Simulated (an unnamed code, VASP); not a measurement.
# One calculation of InO5, two programs

```xyz
6
Lattice="0.0000 3.0765 3.0765 3.0765 0.0000 3.0765 3.0765 3.0765 0.0000" Properties=species:S:1:pos:R:3 pbc="T T T"
In    3.0765    3.0765    3.0765
O     1.5383    1.5383    1.5383
O     5.3875    3.8420    3.8420
O     3.8420    5.3875    3.8420
O     3.8420    3.8420    5.3875
O     5.3875    5.3875    5.3875
```

Alike in both runs: functional PBE; k mesh 10 × 10 × 10; occupations gaussian, width 0.1 eV; collinear spin.

The unnamed code relaxed the structure, and its values are those at the end. VASP's run is a single point on that final structure, the one shown.

|  | VASP | unnamed code |
| --- | --- | --- |
| version | VASP 6.6.1 | unnamed code |
| potentials or method | VASP PAW PBE potentials, release 64 (In_d, O) | scalar-relativistic, plane waves, PAW |
| plane-wave cutoff (eV) | 520 | 420 |
| valence electrons in the cell | 43 | 43 |

```csv
,VASP,unnamed code,unnamed code less VASP
gap on the k mesh at the Fermi level (eV),none,none,-
pressure (GPa),-0.2,0.0,+0.16
rms of the force components (eV/Å),0.004,0.002,-0.0028
net moment per atom (μB),0.49,0.49,0.000
size of the moment on the site where the two differ most (μB),1.04,1.21,+0.170
```

Site moments also hang on the region over which each program counts them. A gap of «none» marks a metal or a gap that the smearing closes. With one functional, cell and mesh, what is left measures potentials, basis and numerics.

Cost of the runs:

|  | unnamed code | VASP |
| --- | --- | --- |
| wall time | 74 s | not given |
| run on | 1 thread | 1 core |
| processor | Arm Neoverse V2 | Intel Xeon 6975P-C (Granite Rapids) |
| launch command | `dft run input.yaml --threads 1 --pin off --max-ram 2560MiB --backend cpu --events-out ev --progress --plain --runs-dir out` | `mpirun -np 1 vasp_std > vasp.out` |

Each run was timed once on a host shared with other jobs, which can slow it. The unnamed code's time covers its whole relaxation, of 4 steps. The unnamed code was a development build. These times show the scale of the cost.
